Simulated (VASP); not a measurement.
Crystal: FeO (Wuestite).

```
CELL_PARAMETERS angstrom
0.00000 2.04520 2.04520
2.04520 0.00000 2.04520
2.04520 2.04520 0.00000
ATOMIC_POSITIONS crystal
Fe 0.00000 0.00000 0.00000
O 0.50000 0.50000 0.50000
```

Base run:

* Program: VASP 6.6.1
* Functional: PBE
* Potentials or basis: VASP PAW PBE potentials, release 64 (Fe_sv, O)
* Cutoff: 600 eV
* k mesh: 14 × 14 × 14
* Occupations: gaussian, width 0.05 eV
* Spin: no spin polarisation

Its results: band gap on the k mesh zero (band 11 reaches 11.64 eV, above the bottom of band 12 at 10.54 eV); pressure -2.6 GPa.

Q: The run is repeated on the same cell with these changes: potentials or basis from VASP PAW PBE potentials, release 64 (Fe_sv, O) to VASP PAW PBE potentials, release 64 (Fe, O); cutoff from 600 eV to 520 eV; further incar settings from ALGO = Normal; EDIFF = 1e-06; NBANDS = 18 to ALGO = Normal; EDIFF = 1e-07; NBANDS = 14; valence electrons from 22 to 14. What comes out?

A: Band gap on the k mesh zero (band 7 reaches 7.45 eV, above the bottom of band 8 at 6.35 eV); pressure 1.2 GPa.

Caveats: the run has no spin polarisation; semilocal functionals often make such compounds metallic where correlation or magnetic order opens a gap, which also shifts bond lengths.

Run times: of two timed runs behind this (PBE single point; inputs of 2 atoms), the shorter took 27 s of wall time and the longer 36 s, on one MPI rank of AMD EPYC 7R43 (Zen 3) or AMD EPYC 9R45 (Zen 5). Launch command: `mpirun -np 1 vasp_std > vasp.out`. The hosts were shared with other jobs.
